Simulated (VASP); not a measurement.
# GaN in VASP: single point with HSE06

Aim: the single point of GaN with HSE06.

All numbers are computed with VASP 6.6.1; they aren't measurements. Logs are shortened: lines on timing, memory, paths and dates and some standing lists are left out, and cuts for length are marked.

**1. The cell of the first run**

The cell holds a slab with vacuum, 2 atoms: a = 3.180 Å, b = 3.180 Å, c = 21.400 Å, α = 90.00°, β = 90.00°, γ = 120.00°.

**2. Single point, HSE06**

Contents of POSCAR:

```
GaN
1.0
    3.1800181593      0.0000000000      0.0000000000
   -1.5900090797      2.7539765105      0.0000000000
    0.0000000000      0.0000000000     21.4000000000
Ga N
1 1
Direct
    0.3333333333      0.6666666667      0.6460413664
    0.0000000000      0.0000000000      0.6473504663
```

Contents of INCAR.step1:

```
SYSTEM = GaN
PREC = Accurate
ENCUT = 520
EDIFF = 1E-5
ISMEAR = 0
SIGMA = 0.04
LREAL = .FALSE.
LASPH = .TRUE.
NELM = 120
ALGO = Normal
ISIF = 2
LWAVE = .TRUE.
LCHARG = .FALSE.
LDIPOL = .TRUE.
IDIPOL = 3
DIPOL = 0.5 0.5 0.647
NBANDS = 16
GGA = PE
GGA_COMPAT = .FALSE.
NELMDL = -8
```

Contents of INCAR.step2:

```
SYSTEM = GaN
PREC = Accurate
ENCUT = 520
EDIFF = 1E-6
ISMEAR = 0
SIGMA = 0.04
LREAL = .FALSE.
LASPH = .TRUE.
NELM = 120
ALGO = Normal
ISIF = 2
LWAVE = .FALSE.
LCHARG = .FALSE.
LDIPOL = .TRUE.
IDIPOL = 3
DIPOL = 0.5 0.5 0.647
GGA = PE
LHFCALC = .TRUE.
HFSCREEN = 0.2079
PRECFOCK = Normal
NBANDS = 16
ISTART = 1
GGA_COMPAT = .FALSE.
```

Contents of KPOINTS:

```
Automatic mesh
0
G
  6 6 1
  0 0 0
```

Potentials or basis: VASP PAW PBE potentials, release 64 (Ga_d, N).

The run is started by

```sh
$ cat potpaw_PBE.64/Ga_d/POTCAR potpaw_PBE.64/N/POTCAR > POTCAR
$ cp INCAR.step1 INCAR
$ mpirun -np 1 vasp_std > vasp.out
$ cp INCAR.step2 INCAR
$ mpirun -np 1 vasp_std > vasp.out
```

OUTCAR:

```text
SYSTEM = GaN
   PREC = Accurate
   ENCUT = 520
   EDIFF = 1E-6
   ISMEAR = 0
   LREAL = .FALSE.
   LASPH = .TRUE.
   NELM = 120
   ISIF = 2
   GGA = PE
   LHFCALC = .TRUE.
   HFSCREEN = 0.2079
   PRECFOCK = Normal
   ISTART = 1

 ion  position               nearest neighbor table
   1  0.333  0.667  0.646-   2 1.84   2 1.84   2 1.84
   2  0.000  0.000  0.647-   1 1.84   1 1.84   1 1.84

  LATTYP: Found a hexagonal cell.
 ALAT       =     3.1800181593
 C/A-ratio  =     6.7295213197

  Lattice vectors:

 A1 = (   3.1800181593,   0.0000000000,   0.0000000000)
 A2 = (  -1.5900090797,   2.7539765105,   0.0000000000)
 A3 = (   0.0000000000,   0.0000000000,  21.4000000000)

Analysis of symmetry for initial positions (statically):
=====================================================================
 Subroutine PRICEL returns:
 Original cell was already a primitive cell.

 Routine SETGRP: Setting up the symmetry group for a
 hexagonal supercell.

 Subroutine GETGRP returns: Found  6 space group operations
 (whereof  6 operations were pure point group operations)
 out of a pool of 24 trial point group operations.

The static configuration has the point symmetry C_3v.

Analysis of symmetry for dynamics (positions and initial velocities):
=====================================================================
 Subroutine PRICEL returns:
 Original cell was already a primitive cell.

 Routine SETGRP: Setting up the symmetry group for a
 hexagonal supercell.

 Subroutine GETGRP returns: Found  6 space group operations
 (whereof  6 operations were pure point group operations)
 out of a pool of 24 trial point group operations.

The dynamic configuration has the point symmetry C_3v.

 Subroutine INISYM returns: Found  6 space group operations
 (whereof  6 operations are pure point group operations),
 and found     1 'primitive' translations

----------------------------------------------------------------------------------------

                                     Primitive cell

  volume of cell :     187.4147

  direct lattice vectors                    reciprocal lattice vectors
     3.180018159  0.000000000  0.000000000     0.314463613  0.181555652  0.000000000
    -1.590009080  2.753976510  0.000000000     0.000000000  0.363111303  0.000000000
     0.000000000  0.000000000 21.400000000     0.000000000  0.000000000  0.046728972

  length of vectors
     3.180018159  3.180018159 21.400000000     0.363111303  0.363111303  0.046728972

  position of ions in fractional coordinates (direct lattice)
     0.333333333  0.666666667  0.646041366
     0.000000000  0.000000000  0.647350466

  ion indices of the primitive-cell ions
   primitive index   ion index
                 1           1
                 2           2

----------------------------------------------------------------------------------------

 KPOINTS: Automatic mesh

Automatic generation of k-mesh.
 Grid dimensions read from file:
 generate k-points for:    6    6    1

 Generating k-lattice:

  Cartesian coordinates                     Fractional coordinates (reciprocal lattice)
     0.052410602  0.030259275  0.000000000     0.166666667  0.000000000  0.000000000
     0.000000000  0.060518551  0.000000000     0.000000000  0.166666667  0.000000000
     0.000000000  0.000000000  0.046728972     0.000000000  0.000000000  1.000000000

  Length of vectors
     0.060518551  0.060518551  0.046728972

  Shift w.r.t. Gamma in fractional coordinates (k-lattice)
     0.000000000  0.000000000  0.000000000

 Subroutine IBZKPT returns following result:
 ===========================================

 Found      7 irreducible k-points:

 Following reciprocal coordinates:
            Coordinates               Weight
  0.000000  0.000000  0.000000      1.000000
  0.166667  0.000000  0.000000      6.000000
  0.333333  0.000000  0.000000      6.000000
  0.500000  0.000000  0.000000      3.000000
  0.166667  0.166667  0.000000      6.000000
  0.333333  0.166667  0.000000     12.000000
  0.333333  0.333333  0.000000      2.000000
   k-points           NKPTS =      7   k-points in BZ     NKDIM =     36   number of bands    NBANDS=     16
   number of dos      NEDOS =    301   number of ions     NIONS =      2
   total plane-waves  NPLWV =  92160
   dimension x,y,z NGX =    24 NGY =   24 NGZ =  160
   dimension x,y,z NGXF=    48 NGYF=   48 NGZF=  320
   ions per type =               1   1
   NGX,Y,Z   is equivalent  to a cutoff of  12.55, 12.55, 12.43 a.u.
   NGXF,Y,Z  is equivalent  to a cutoff of  25.09, 25.09, 24.86 a.u.
 SYSTEM =  GaN
   PREC   = accura    normal or accurate (medium, high low for compatibility)
   ISTART =      1    job   : 0-new  1-cont  2-samecut
   ICHARG =      0    charge: 1-file 2-atom 10-const
   ISPIN  =      1    spin polarized calculation?
   LNONCOLLINEAR =      F non collinear calculations
   LSORBIT =      F    spin-orbit coupling
   LASPH  =      T    aspherical Exc in radial PAW
   ENCUT  =  520.0 eV  38.22 Ry    6.18 a.u.   5.91  5.91 39.79*2*pi/ulx,y,z
   NELM   =    120;   NELMIN=  2; NELMDL=  0     # of ELM steps
   EDIFF  = 0.1E-05   stopping-criterion for ELM
   LREAL  =      F    real-space projection
   EDIFFG = 0.1E-04   stopping-criterion for IOM
   NSW    =      0    number of steps for IOM
   IBRION =     -1    ionic relax: 0-MD 1-quasi-New 2-CG
   NFREE  =      0    steps in history (QN), initial steepest desc. (CG)
   ISIF   =      2    stress and relaxation
   ISYM   =      3    0-nonsym 1-usesym 2-fastsym
   POTIM  = 0.5000    time-step for ionic-motion
   TEBEG  =    0.0;   TEEND  =   0.0 temperature during run
   PSTRESS=    0.0 pullay stress
   NELECT =      18.0000    total number of electrons
   NUPDOWN=      -1.0000    fix difference up-down
   EMIN   =  10.00;   EMAX   =-10.00  energy-range for DOS
   EFERMI =   0.00;   METHOD = LEGACY
   ISMEAR =     0;   SIGMA  =   0.04  broadening in eV -4-tet -1-fermi 0-gaus
   EFERMI_NEDOS =   21; number of points for ismear=-14 and -15
   IALGO  =     38    algorithm
   IMIX   =      1    mixing-type and parameters
     AMIX     =   0.40;   BMIX     =  1.00
     AMIX_MAG =   1.60;   BMIX_MAG =  1.00
  volume/ion in A,a.u.               =      93.71       632.37
  Fermi-wavevector in a.u.,A,eV,Ry     =   0.749718  1.416761  7.647518  0.562077
  Thomas-Fermi vector in A             =   1.846302
   LORBIT       =      0    0 simple, 1 ext, 2 COOP (PROOUT), +10 PAW based schemes
   GGA     = PE    functional components
   LHFCALC =     T    Hartree Fock is set to
   PRECFOCK=normal    Normal, Fast or Accurate (Low or Medium for compatibility)
   ENCUT4O =  -1.0   cutoff for four orbital integrals eV
   NKREDX  =     1    reduce k-point grid by
   NKREDY  =     1    reduce k-point grid by
   NKREDZ  =     1    reduce k-point grid by
   AEXX    =    0.2500 exact exchange contribution
   HFSCREEN=    0.2079 screening length (either q_TF or 0.3 A-1)
   HFSCREENC=   0.2079 screening length for correlation (either q_TF or 0.3 A-1)
   ENCUTFOCK=  -1.0 apply spherical cutoff to Coloumb kernel
   IVDW    =     0    specifies the selected vdW correction
   LEPSILON=     F    determine dielectric tensor
   LRPA    =     F    only Hartree local field effects (RPA)
 non-spin polarized calculation
 Gauss-broadening in eV      SIGMA  =   0.04
  energy-cutoff  :      520.00
  volume of cell :      187.41
 maximum number of plane-waves:      5072
 NGX is ok and might be reduce to    24
  NGX = 18; NGY = 18; NGZ =126

 number of electron      18.0000002 magnetization

 dipolmoment           0.000000      0.000000      0.009520 electrons x Angstroem

 Free energy of the ion-electron system (eV)
  ---------------------------------------------------
  ext. energy  EPLUGINS =         0.00000000
  ---------------------------------------------------
  free energy    TOTEN  =       -13.95969572 eV

  energy without entropy =      -13.95969572  energy(sigma->0) =      -13.95969572

 E-fermi :  -4.5527     XC(G=0):  -1.8655

 val. band max:       -4.7838020080   @ k =   0.3333   0.3333   0.0000
 cond. band min:      -1.2109426231   @ k =   0.0000   0.0000   0.0000
 fundamental gap:      3.5728593849
 Fermi energy:        -4.5526561047

 k-point     1 :       0.0000    0.0000    0.0000
  band No.  band energies     occupation
      1     -21.8020      2.00000
      2     -20.1409      2.00000
      3     -20.1409      2.00000
      4     -19.9146      2.00000
      5     -19.9146      2.00000
      6     -18.9407      2.00000
[... 8 lines left out ...]
     15       2.9712      0.00000
     16       3.5038      0.00000

 k-point     2 :       0.1667    0.0000    0.0000
  band No.  band energies     occupation
      1     -21.6231      2.00000
      2     -20.1457      2.00000
      3     -20.0664      2.00000
      4     -19.9466      2.00000
      5     -19.9192      2.00000
      6     -18.7398      2.00000
[... 8 lines left out ...]
     15       3.6271      0.00000
     16       3.7975      0.00000

 k-point     3 :       0.3333    0.0000    0.0000
  band No.  band energies     occupation
      1     -21.3485      2.00000
      2     -20.0991      2.00000
      3     -20.0081      2.00000
      4     -19.9313      2.00000
      5     -19.9077      2.00000
      6     -18.0895      2.00000
[... 8 lines left out ...]
     15       4.6255      0.00000
     16       4.8286      0.00000

 k-point     4 :       0.5000    0.0000    0.0000
  band No.  band energies     occupation
      1     -21.2635      2.00000
      2     -20.0536      2.00000
      3     -20.0360      2.00000
      4     -19.9339      2.00000
      5     -19.8282      2.00000
      6     -17.5237      2.00000
[... 8 lines left out ...]
     15       5.9604      0.00000
     16       6.1222      0.00000

 k-point     5 :       0.1667    0.1667    0.0000
  band No.  band energies     occupation
      1     -21.3976      2.00000
      2     -20.1414      2.00000
      3     -19.9882      2.00000
      4     -19.9462      2.00000
      5     -19.9282      2.00000
      6     -18.2895      2.00000
[... 8 lines left out ...]
     15       4.3300      0.00000
     16       4.8261      0.00000

 k-point     6 :       0.3333    0.1667    0.0000
  band No.  band energies     occupation
      1     -21.2360      2.00000
      2     -20.0984      2.00000
      3     -20.0246      2.00000
      4     -19.9471      2.00000
      5     -19.8446      2.00000
      6     -17.5168      2.00000
[... 8 lines left out ...]
     15       5.8220      0.00000
     16       5.9972      0.00000

 k-point     7 :       0.3333    0.3333    0.0000
  band No.  band energies     occupation
      1     -21.1720      2.00000
      2     -20.1094      2.00000
      3     -20.0207      2.00000
      4     -19.9679      2.00000
      5     -19.8368      2.00000
      6     -17.1331      2.00000
[... 8 lines left out ...]
     15       7.3906      0.00000
     16       7.5108      0.00000

------------------------ aborting loop because EDIFF is reached ----------------------------------------

 vacuum level on the upper side and lower side of the slab       (xc-potential included)        -0.286        -0.482

  FORCE on cell =-STRESS in cart. coord.  units (eV):
  Direction    XX          YY          ZZ          XY          YZ          ZX
  --------------------------------------------------------------------------------------
  -------------------------------------------------------------------------------------
  Total       -0.0392697     -0.0392697     -0.0155457      0.0000000      0.0000000      0.0000000
  in kB       -0.3357100     -0.3357100     -0.1328974      0.0000000      0.0000000      0.0000000
  external PRESSURE =      -0.2681058 kB  Pullay stress =       0.0000000 kB

 VOLUME and BASIS-vectors are now :
 -----------------------------------------------------------------------------
  energy-cutoff  :      520.00
  volume of cell :      187.41
      direct lattice vectors                 reciprocal lattice vectors
     3.180018159  0.000000000  0.000000000     0.314463613  0.181555652  0.000000000
    -1.590009080  2.753976510  0.000000000     0.000000000  0.363111303  0.000000000
     0.000000000  0.000000000 21.400000000     0.000000000  0.000000000  0.046728972

 POSITION                                       TOTAL-FORCE (eV/Angst)
 -----------------------------------------------------------------------------------
     -0.00000      1.83598     13.82529        -0.000000      0.000000      0.135634
      0.00000      0.00000     13.85330         0.000000     -0.000000     -0.135634
 -----------------------------------------------------------------------------------
    total drift:                               -0.000005      0.000004      0.000214

  FREE ENERGIE OF THE ION-ELECTRON SYSTEM (eV)
  ---------------------------------------------------
  free  energy   TOTEN  =       -13.9596957164 eV

  energy  without entropy=      -13.9596957164  energy(sigma->0) =      -13.95969572

 vacuum level on the upper side and lower side of the slab         0.948         0.747
```

It took 53 min on 1 thread of Oxide Virtual Turin-like, shared host; peak memory 0.39 GiB.

Results:

| Item | Value |
| --- | --- |
| Free energy | -13.9597 eV |
| Largest force | 0.136 eV/Å |
| Band gap on the k mesh | 3.57 eV (least direct gap 3.77 eV) |

Forces on the atoms (eV/Å):
```
Ga   0.000  0.000  0.136
N    0.000  0.000 -0.136
```

Caveat: the PAW data sets were made with another functional, which shifts forces and pressure a little.
